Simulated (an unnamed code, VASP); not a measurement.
Zn: VASP beside the unnamed code

```xyz
4
Lattice="2.6337 0.0000 0.0000 -1.3168 2.2808 0.0000 0.0000 0.0000 9.7848" Properties=species:S:1:pos:R:3 pbc="T T T"
Zn   -1.3168    2.2808    0.0000
Zn    0.0000    0.0000    4.8924
Zn    0.0000    1.5205    2.4462
Zn    1.3168    0.7603    7.3386
```

Alike in both runs: task single point; functional LDA; k mesh 16 × 16 × 4; occupations fermi-dirac, width 0.1 eV; no spin polarisation.

```csv
,VASP,unnamed code
version,VASP 6.6.1,unnamed code
potentials or method,"VASP PAW LDA potentials, release 64 (Zn)","plane waves (420 eV) with PAW, scalar-relativistic"
plane-wave cutoff (eV),520,420
valence electrons in the cell,48,48
```

VASP gave:

| Item | Value |
| --- | --- |
| pressure (GPa) | -5.8 |
| traceless stress, the component that is largest in VASP (GPa) | 0.87 |

**Question.** Which values does the unnamed code return?

**Answer.** Pressure (GPa): -6.5; traceless stress, the component that is largest in VASP (GPa): 1.06.

The unnamed code warns that its potentials were made for another functional, while VASP's fit it. LDA's correlation is that of Perdew and Zunger in VASP and of Perdew and Wang (1992) in the unnamed code.

How long it took:

- unnamed code: 5.3 s of wall time on 2 threads of an Intel Xeon 6975P-C (Granite Rapids), started by `dft run input.yaml --threads 2 --pin off --max-ram 5120MiB --backend cpu --events-out ev --progress --plain --runs-dir out`.

Each run was timed once on a shared host, so it is rough. A time includes anything else that the run computed. The unnamed code was a development build.
